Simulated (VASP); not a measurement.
# Li (I4/mmm) in VASP: notebook

Runs on Li. Level: r2SCAN. Tasks: single point.

All numbers are computed with VASP 6.6.1; they aren't measurements. Logs are shortened: lines on timing, memory, paths and dates and some standing lists are left out, and cuts for length are marked.

## Step 1: The cell of the first run

It takes space group I4/mmm (No. 139, tetragonal). The conventional cell has a = 3.114 Å, b = 3.114 Å, c = 4.536 Å, α = 90.00°, β = 90.00°, γ = 90.00°. Li (site symmetry 4/mmm) has 12 Li at 3.11 to 3.16 Å within 4.1 Å.

## Step 2: Single point, r2SCAN (strain +0.0300 x Voigt [0, 0, 1, 0, 0, 0])

POSCAR reads:

```
Li
1.0
    0.0000000000      2.2020000000      2.2680600000
    2.2020000000      0.0000000000      2.2680600000
    2.2020000000      2.2020000000      0.0000000000
Li
1
Direct
    0.0000000000      0.0000000000      0.0000000000
```

INCAR.step1 reads:

```
PREC = Accurate ; ENCUT = 830
ISMEAR = 0 ; SIGMA = 0.15
LREAL = False ; LASPH = True
NELM = 120 ; NBANDS = 8
GGA = PE ; ALGO = Normal
EDIFF = 1E-5 ; LWAVE = True
LCHARG = False ; GGA_COMPAT = False
```

INCAR.step2 reads:

```
PREC = Accurate ; ENCUT = 830
EDIFF = 1E-6 ; ISMEAR = 0
SIGMA = 0.15 ; LREAL = False
LASPH = True ; NELM = 120
ALGO = Normal ; ISIF = 2
LWAVE = False ; LCHARG = False
METAGGA = R2SCAN ; LMIXTAU = True
NBANDS = 8 ; ISTART = 1
GGA_COMPAT = False
```

KPOINTS reads:

```
regular mesh
0
Gamma
  18 18 18
```

Potentials or basis: VASP PAW PBE potentials, release 64 (Li_sv).

Run with:

```console
$ cat potpaw_PBE.64/Li_sv/POTCAR > POTCAR
$ cp INCAR.step1 INCAR
$ mpirun -np 1 vasp_std > vasp.out
$ cp INCAR.step2 INCAR
$ mpirun -np 1 vasp_std > vasp.out
```

OUTCAR:

```text
PREC = Accurate
   ENCUT = 830
   EDIFF = 1E-6
   ISMEAR = 0
   LREAL = False
   LASPH = True
   NELM = 120
   ISIF = 2
   METAGGA = R2SCAN
   ISTART = 1

 ion  position               nearest neighbor table
   1  0.000  0.000  0.000-

  LATTYP: Found a body centered tetragonal cell.
 ALAT       =     3.1140982643
 C/A-ratio  =     1.4566399692

  Lattice vectors:

 A1 = (  -2.2020000000,   0.0000000000,   2.2680600000)
 A2 = (   2.2020000000,   0.0000000000,   2.2680600000)
 A3 = (   0.0000000000,   2.2020000000,  -2.2680600000)

Analysis of symmetry for initial positions (statically):
=====================================================================
 Subroutine PRICEL returns:
 Original cell was already a primitive cell.

 Routine SETGRP: Setting up the symmetry group for a
 body centered tetragonal supercell.

 Subroutine GETGRP returns: Found 16 space group operations
 (whereof 16 operations were pure point group operations)
 out of a pool of 16 trial point group operations.

The static configuration has the point symmetry D_4h.

Analysis of symmetry for dynamics (positions and initial velocities):
=====================================================================
 Subroutine PRICEL returns:
 Original cell was already a primitive cell.

 Routine SETGRP: Setting up the symmetry group for a
 body centered tetragonal supercell.

 Subroutine GETGRP returns: Found 16 space group operations
 (whereof 16 operations were pure point group operations)
 out of a pool of 16 trial point group operations.

The dynamic configuration has the point symmetry D_4h.

 Subroutine INISYM returns: Found 16 space group operations
 (whereof 16 operations are pure point group operations),
 and found     1 'primitive' translations

----------------------------------------------------------------------------------------

                                     Primitive cell

  volume of cell :      21.9948

  direct lattice vectors                    reciprocal lattice vectors
     0.000000000  2.202000000  2.268060000    -0.227066303  0.227066303  0.220452722
     2.202000000  0.000000000  2.268060000     0.227066303 -0.227066303  0.220452722
     2.202000000  2.202000000  0.000000000     0.227066303  0.227066303 -0.220452722

  length of vectors
     3.161154878  3.161154878  3.114098264     0.389509454  0.389509454  0.389509454

  position of ions in fractional coordinates (direct lattice)
     0.000000000  0.000000000  0.000000000

  ion indices of the primitive-cell ions
   primitive index   ion index
                 1           1

----------------------------------------------------------------------------------------

 KPOINTS: regular mesh

Automatic generation of k-mesh.
 Grid dimensions read from file:
 generate k-points for:   18   18   18

 Generating k-lattice:

  Cartesian coordinates                     Fractional coordinates (reciprocal lattice)
    -0.012614795  0.012614795  0.012247373     0.055555556  0.000000000  0.000000000
     0.012614795 -0.012614795  0.012247373     0.000000000  0.055555556  0.000000000
     0.012614795  0.012614795 -0.012247373    -0.000000000 -0.000000000  0.055555556

  Length of vectors
     0.021639414  0.021639414  0.021639414

  Shift w.r.t. Gamma in fractional coordinates (k-lattice)
     0.000000000  0.000000000  0.000000000

 Subroutine IBZKPT returns following result:
 ===========================================

 Found    480 irreducible k-points:

 Following reciprocal coordinates:
            Coordinates               Weight
  0.000000  0.000000  0.000000      1.000000
  0.055556  0.000000  0.000000      8.000000
  0.111111  0.000000  0.000000      8.000000
  0.166667  0.000000  0.000000      8.000000
  0.222222  0.000000  0.000000      8.000000
  0.277778  0.000000  0.000000      8.000000
[... 16 lines left out ...]
 -0.277778  0.055556  0.000000      8.000000
 -0.222222  0.055556  0.000000      8.000000
 [... further k-points ...]
   k-points           NKPTS =    480   k-points in BZ     NKDIM =    480   number of bands    NBANDS=      8
   number of dos      NEDOS =    301   number of ions     NIONS =      1
   total plane-waves  NPLWV =  27000
   dimension x,y,z NGX =    30 NGY =   30 NGZ =   30
   dimension x,y,z NGXF=    60 NGYF=   60 NGZF=   60
   ions per type =               1
   NGX,Y,Z   is equivalent  to a cutoff of  15.78, 15.78, 16.02 a.u.
   NGXF,Y,Z  is equivalent  to a cutoff of  31.55, 31.55, 32.03 a.u.
 SYSTEM =  unknown system
   PREC   = accura    normal or accurate (medium, high low for compatibility)
   ISTART =      1    job   : 0-new  1-cont  2-samecut
   ICHARG =      0    charge: 1-file 2-atom 10-const
   ISPIN  =      1    spin polarized calculation?
   LNONCOLLINEAR =      F non collinear calculations
   LSORBIT =      F    spin-orbit coupling
   LASPH  =      T    aspherical Exc in radial PAW
   ENCUT  =  830.0 eV  61.00 Ry    7.81 a.u.   7.43  7.43  7.32*2*pi/ulx,y,z
   NELM   =    120;   NELMIN=  2; NELMDL=  0     # of ELM steps
   EDIFF  = 0.1E-05   stopping-criterion for ELM
   LREAL  =      F    real-space projection
   EDIFFG = 0.1E-04   stopping-criterion for IOM
   NSW    =      0    number of steps for IOM
   IBRION =     -1    ionic relax: 0-MD 1-quasi-New 2-CG
   NFREE  =      0    steps in history (QN), initial steepest desc. (CG)
   ISIF   =      2    stress and relaxation
   ISYM   =      2    0-nonsym 1-usesym 2-fastsym
   POTIM  = 0.5000    time-step for ionic-motion
   TEBEG  =    0.0;   TEEND  =   0.0 temperature during run
   PSTRESS=    0.0 pullay stress
   NELECT =       3.0000    total number of electrons
   NUPDOWN=      -1.0000    fix difference up-down
   EMIN   =  10.00;   EMAX   =-10.00  energy-range for DOS
   EFERMI =   0.00;   METHOD = LEGACY
   ISMEAR =     0;   SIGMA  =   0.15  broadening in eV -4-tet -1-fermi 0-gaus
   EFERMI_NEDOS =   21; number of points for ismear=-14 and -15
   IALGO  =     38    algorithm
   IMIX   =      4    mixing-type and parameters
     AMIX     =   0.40;   BMIX     =  1.00
     AMIX_MAG =   1.60;   BMIX_MAG =  1.00
  volume/ion in A,a.u.               =      21.99       148.43
  Fermi-wavevector in a.u.,A,eV,Ry     =   0.842705  1.592481  9.662199  0.710152
  Thomas-Fermi vector in A             =   1.957454
   LORBIT       =      0    0 simple, 1 ext, 2 COOP (PROOUT), +10 PAW based schemes
   METAGGA = R2SCAN    functional components
   LHFCALC =     F    Hartree Fock is set to
   AEXX    =    0.0000 exact exchange contribution
   IVDW    =     0    specifies the selected vdW correction
   LEPSILON=     F    determine dielectric tensor
   LRPA    =     F    only Hartree local field effects (RPA)
 non-spin polarized calculation
 Gauss-broadening in eV      SIGMA  =   0.15
  energy-cutoff  :      830.00
  volume of cell :       21.99
 maximum number of plane-waves:      1227
 NGX is ok and might be reduce to    30

 number of electron       3.0000000 magnetization

 Free energy of the ion-electron system (eV)
  ---------------------------------------------------
  ext. energy  EPLUGINS =         0.00000000
  ---------------------------------------------------
  free energy    TOTEN  =        -2.38698206 eV

  energy without entropy =       -2.38254565  energy(sigma->0) =       -2.38476385

 E-fermi :   0.4379     XC(G=0):  -7.2370

 val. band max:        0.4050977435   @ k =   0.4444   0.3889   0.0556
 cond. band min:       0.4457091993   @ k =   0.5000   0.0000   0.0000
 fundamental gap:      0.0406114558
 Fermi energy:         0.4379420428

 k-point     1 :       0.0000    0.0000    0.0000
  band No.  band energies     occupation
      1     -47.8482      2.00000
      2      -3.3066      2.00000
      3      15.5514      0.00000
      4      15.5514      0.00000
      5      15.5879      0.00000
      6      18.7561      0.00000
      7      18.8765      0.00000
      8      18.8765      0.00000

 k-point     2 :       0.0556    0.0000    0.0000
  band No.  band energies     occupation
      1     -47.8478      2.00000
      2      -3.2484      2.00000
      3      14.7995      0.00000
      4      15.3939      0.00000
      5      15.4073      0.00000
      6      18.3770      0.00000
      7      19.0737      0.00000
      8      19.1332      0.00000

 k-point     3 :       0.1111    0.0000    0.0000
  band No.  band energies     occupation
      1     -47.8466      2.00000
      2      -3.0740      2.00000
      3      13.1451      0.00000
      4      14.9882      0.00000
      5      15.0821      0.00000
      6      18.3043      0.00000
      7      19.6854      0.00000
      8      19.7582      0.00000

 k-point     4 :       0.1667    0.0000    0.0000
  band No.  band energies     occupation
      1     -47.8448      2.00000
      2      -2.7837      2.00000
      3      11.3034      0.00000
      4      14.5488      0.00000
      5      14.7296      0.00000
      6      18.4914      0.00000
      7      19.9173      0.00000
      8      20.3583      0.00000

 k-point     5 :       0.2222    0.0000    0.0000
  band No.  band energies     occupation
      1     -47.8425      2.00000
      2      -2.3785      2.00000
      3       9.5005      0.00000
      4      14.1626      0.00000
      5      14.4290      0.00000
      6      18.7163      0.00000
      7      19.3077      0.00000
      8      20.1693      0.00000
[... 177 lines left out ...]
 k-point    22 :      -0.3333    0.0556    0.0000
  band No.  band energies     occupation
      1     -47.8369      2.00000
      2      -0.9476      2.00000
      3       5.7734      0.00000
      4      12.6080      0.00000
      5      14.4692      0.00000
      6      17.4837      0.00000
      7      18.0857      0.00000
      8      19.7877      0.00000

 k-point    23 :      -0.2778    0.0556    0.0000
  band No.  band energies     occupation
      1     -47.8390      2.00000
      2      -1.5983      2.00000
      3       7.2589      0.00000
      4      12.7112      0.00000
      5      14.7617      0.00000
      6      18.1116      0.00000
      7      18.6221      0.00000
      8      20.0639      0.00000

 k-point    24 :      -0.2222    0.0556    0.0000
  band No.  band energies     occupation
      1     -47.8414      2.00000
      2      -2.1539      2.00000
      3       8.8994      0.00000
      4      12.9353      0.00000
      5      15.0533      0.00000
      6      18.5606      0.00000
      7      19.3324      0.00000
      8      20.1511      0.00000

 [... further k-points ...]
[... 5 lines left out ...]
  --------------------------------------------------------------------------------------
  -------------------------------------------------------------------------------------
  Total       -0.0765354     -0.0765354     -0.1100214      0.0000000      0.0000000      0.0000000
  in kB       -5.5751140     -5.5751140     -8.0143520      0.0000000      0.0000000      0.0000000
  external PRESSURE =      -6.3881933 kB  Pullay stress =       0.0000000 kB

 VOLUME and BASIS-vectors are now :
 -----------------------------------------------------------------------------
  energy-cutoff  :      830.00
  volume of cell :       21.99
      direct lattice vectors                 reciprocal lattice vectors
     0.000000000  2.202000000  2.268060000    -0.227066303  0.227066303  0.220452722
     2.202000000  0.000000000  2.268060000     0.227066303 -0.227066303  0.220452722
     2.202000000  2.202000000  0.000000000     0.227066303  0.227066303 -0.220452722

 POSITION                                       TOTAL-FORCE (eV/Angst)
 -----------------------------------------------------------------------------------
      0.00000      0.00000      0.00000        -0.000000     -0.000000      0.000000
 -----------------------------------------------------------------------------------
    total drift:                               -0.000000     -0.000000     -0.000000

  FREE ENERGIE OF THE ION-ELECTRON SYSTEM (eV)
  ---------------------------------------------------
  free  energy   TOTEN  =        -2.3869820566 eV

  energy  without entropy=       -2.3825456495  energy(sigma->0) =       -2.38476385
```

Run time: 17 min. Hardware: 1 thread of Oxide Virtual Turin-like, shared host; peak memory 0.23 GiB.

What came out:

```yaml
Free_energy: -2.3870 eV
Pressure: -0.6 GPa
Band_gap_on_the_k_mesh: zero (an odd number of electrons rules out a gap without spin polarisation)
```

Caveat: the cell differs from its parent crystal (strain +0.0300 x Voigt [0, 0, 1, 0, 0, 0]); the PAW data sets were made with another functional, which shifts forces and pressure a little.

## Step 3: Single point, r2SCAN (strain +0.0450 x Voigt [0, 0, 1, 0, 0, 0])

POSCAR reads:

```
Li
1.0
    0.0000000000      2.2020000000      2.3010900000
    2.2020000000      0.0000000000      2.3010900000
    2.2020000000      2.2020000000      0.0000000000
Li
1
Direct
    0.0000000000      0.0000000000      0.0000000000
```

INCAR.step1 reads:

```
PREC = Accurate
ENCUT = 830
ISMEAR = 0
SIGMA = 0.15
LREAL = F
LASPH = T
NELM = 120
NBANDS = 8
GGA = PE
ALGO = Normal
EDIFF = 1E-5
LWAVE = T
LCHARG = F
GGA_COMPAT = F
```

INCAR.step2 reads:

```
PREC = Accurate
ENCUT = 830
EDIFF = 1E-6
ISMEAR = 0
SIGMA = 0.15
LREAL = F
LASPH = T
NELM = 120
ALGO = Normal
ISIF = 2
LWAVE = F
LCHARG = F
METAGGA = R2SCAN
LMIXTAU = T
NBANDS = 8
ISTART = 1
GGA_COMPAT = F
```

KPOINTS is that of step 2.

Potentials or basis: VASP PAW PBE potentials, release 64 (Li_sv).

Run with:

```console
$ cat potpaw_PBE.64/Li_sv/POTCAR > POTCAR
$ cp INCAR.step1 INCAR
$ mpirun -np 1 vasp_std > vasp.out
$ cp INCAR.step2 INCAR
$ mpirun -np 1 vasp_std > vasp.out
```

OUTCAR:

```text
PREC = Accurate
   ENCUT = 830
   EDIFF = 1E-6
   ISMEAR = 0
   LREAL = F
   LASPH = T
   NELM = 120
   ISIF = 2
   METAGGA = R2SCAN
   ISTART = 1

 ion  position               nearest neighbor table
   1  0.000  0.000  0.000-

  LATTYP: Found a body centered tetragonal cell.
 ALAT       =     3.1140982643
 C/A-ratio  =     1.4778531727

  Lattice vectors:

 A1 = (  -2.2020000000,   0.0000000000,   2.3010900000)
 A2 = (   2.2020000000,   0.0000000000,   2.3010900000)
 A3 = (   0.0000000000,   2.2020000000,  -2.3010900000)

Analysis of symmetry for initial positions (statically):
=====================================================================
 Subroutine PRICEL returns:
 Original cell was already a primitive cell.

 Routine SETGRP: Setting up the symmetry group for a
 body centered tetragonal supercell.

 Subroutine GETGRP returns: Found 16 space group operations
 (whereof 16 operations were pure point group operations)
 out of a pool of 16 trial point group operations.

The static configuration has the point symmetry D_4h.
[... 154 lines left out ...]
  ext. energy  EPLUGINS =         0.00000000
  ---------------------------------------------------
  free energy    TOTEN  =        -2.38545245 eV

  energy without entropy =       -2.38093040  energy(sigma->0) =       -2.38319143

 E-fermi :   0.4017     XC(G=0):  -7.1998

 val. band max:        0.3840494097   @ k =   0.4444  -0.0000   0.2778
 cond. band min:       0.4057469877   @ k =   0.5000   0.2778   0.0556
 fundamental gap:      0.0216975780
 Fermi energy:         0.4017479282

 k-point     1 :       0.0000    0.0000    0.0000
  band No.  band energies     occupation
      1     -47.9184      2.00000
      2      -3.3175      2.00000
      3      15.3704      0.00000
      4      15.3704      0.00000
      5      15.4154      0.00000
      6      18.5280      0.00000
      7      18.7079      0.00000
      8      18.7079      0.00000
[... 243 lines left out ...]
 k-point    24 :      -0.2222    0.0556    0.0000
  band No.  band energies     occupation
      1     -47.9119      2.00000
      2      -2.1658      2.00000
      3       8.7699      0.00000
      4      12.6894      0.00000
      5      14.9524      0.00000
      6      18.3866      0.00000
      7      19.2972      0.00000
      8      20.0156      0.00000

 [... further k-points ...]
[... 5 lines left out ...]
  --------------------------------------------------------------------------------------
  -------------------------------------------------------------------------------------
  Total       -0.1003309     -0.1003309     -0.1471343      0.0000000     -0.0000000     -0.0000000
  in kB       -7.2035604     -7.2035604    -10.5639470      0.0000000     -0.0000000     -0.0000000
  external PRESSURE =      -8.3236893 kB  Pullay stress =       0.0000000 kB

 VOLUME and BASIS-vectors are now :
 -----------------------------------------------------------------------------
  energy-cutoff  :      830.00
  volume of cell :       22.32
      direct lattice vectors                 reciprocal lattice vectors
     0.000000000  2.202000000  2.301090000    -0.227066303  0.227066303  0.217288329
     2.202000000  0.000000000  2.301090000     0.227066303 -0.227066303  0.217288329
     2.202000000  2.202000000  0.000000000     0.227066303  0.227066303 -0.217288329

 POSITION                                       TOTAL-FORCE (eV/Angst)
 -----------------------------------------------------------------------------------
      0.00000      0.00000      0.00000         0.000000      0.000000      0.000000
 -----------------------------------------------------------------------------------
    total drift:                               -0.000000     -0.000000     -0.000000

  FREE ENERGIE OF THE ION-ELECTRON SYSTEM (eV)
  ---------------------------------------------------
  free  energy   TOTEN  =        -2.3854524542 eV

  energy  without entropy=       -2.3809303976  energy(sigma->0) =       -2.38319143
```

OSZICAR.step1:

```text
N       E                     dE             d eps       ncg     rms          rms(c)
DAV:   1     0.448620371183E+00    0.44862E+00   -0.90449E+02  7680   0.342E+02
DAV:   2    -0.183750105589E+01   -0.22861E+01   -0.22197E+01 10928   0.398E+01
DAV:   3    -0.190241747595E+01   -0.64916E-01   -0.64142E-01  9120   0.506E+00
DAV:   4    -0.190335600899E+01   -0.93853E-03   -0.93837E-03 11992   0.568E-01
DAV:   5    -0.190335874586E+01   -0.27369E-05   -0.27368E-05  9472   0.249E-02    0.303E-01
DAV:   6    -0.190217147770E+01    0.11873E-02   -0.25185E-04 12872   0.678E-02    0.172E-01
DAV:   7    -0.190155344580E+01    0.61803E-03   -0.58220E-04 12008   0.104E-01    0.246E-02
DAV:   8    -0.190155135618E+01    0.20896E-05   -0.78492E-06  9064   0.253E-02
   1 F= -.19015514E+01 E0= -.18990705E+01  d E =-.496176E-02
```

It took 17 min on 1 thread of Oxide Virtual Turin-like, shared host; peak memory 0.23 GiB.

Results:

```yaml
Free_energy: -2.3855 eV
Pressure: -0.8 GPa
Band_gap_on_the_k_mesh: zero (an odd number of electrons rules out a gap without spin polarisation)
```

Levels at points of the mesh, in eV from the Fermi level:
```csv
k point,band 1,band 2,band 3,band 4,band 5,band 6,band 7
"(0.00, 0.00, 0.00)",-48.32,-3.72,14.97,14.97,15.01,18.13,18.31
"(0.50, 0.00, 0.00)",-48.31,0.02,2.88,12.70,13.55,16.09,17.06
"(0.50, 0.50, 0.00)",-48.30,1.22,4.31,9.16,9.16,11.03,16.00
"(0.50, 0.00, 0.50)",-48.30,1.79,4.89,8.42,8.63,10.42,15.47
```

Caveat: the cell differs from its parent crystal (strain +0.0450 x Voigt [0, 0, 1, 0, 0, 0]); the PAW data sets were made with another functional, which shifts forces and pressure a little.

(Continued in part 2 of 2.)

The gap in the log of VASP goes by the Fermi energy; the results here count the filled bands.